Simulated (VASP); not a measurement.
Wanted: the native input for a VASP 6.6.1 run.

```
Task                   : single point
Functional             : PBE
Potentials or basis    : VASP PAW PBE potentials, release 64 (Co)
Cutoff                 : 520 eV
k mesh                 : 8 × 8 × 8
Occupations            : fermi-dirac, width 0.1 eV
Spin                   : no spin polarisation
Dipole correction      : no
Further INCAR settings : ALGO = Normal; EDIFF = 1e-06; NBANDS = 46
```

The structure of Co lies in POSCAR:

```
Co
1.0
    4.3974208911      0.0000000000      0.0000000000
    0.0000000000      4.3974208911      0.0000000000
    0.0000000000      0.0000000000      4.3974208911
Co
8
Direct
    0.0000000000      0.0000000000      0.0000000000
    0.5000000000      0.5000000000      0.5000000000
    0.2500000000      1.0000000000      0.5000000000
    0.7500000000      0.0000000000      0.5000000000
    0.5000000000      0.2500000000      0.0000000000
    0.5000000000      0.7500000000      1.0000000000
    1.0000000000      0.5000000000      0.2500000000
    1.0000000000      0.5000000000      0.7500000000
```

The input as run:

INCAR

```
SYSTEM = Co
ALGO = Normal ; EDIFF = 1E-6
ENCUT = 520 ; GGA = PE
ISIF = 2 ; ISMEAR = -1
LASPH = .True. ; LCHARG = .False.
LREAL = .False. ; LWAVE = .False.
NBANDS = 46 ; NELM = 100
PREC = Accurate ; SIGMA = 0.1
```

KPOINTS

```
k-points
0
Gamma
  8 8 8
  0 0 0
```

Potentials or basis: VASP PAW PBE potentials, release 64 (Co).

Launch:

```bash
$ cat potpaw_PBE.64/Co/POTCAR > POTCAR
$ mpirun -np 1 vasp_std > vasp.out
```

Results of the run:

```json
{
 "Pressure": "-0.8 GPa",
 "Band gap on the k mesh": "zero (band 36 reaches 10.64 eV, above the bottom of band 37 at 10.39 eV)"
}
```

Caveat: the run has no spin polarisation.

Wall time 8.5 min on 1 thread of AMD EPYC 7R13, with other jobs on the host, peak memory 0.22 GiB.
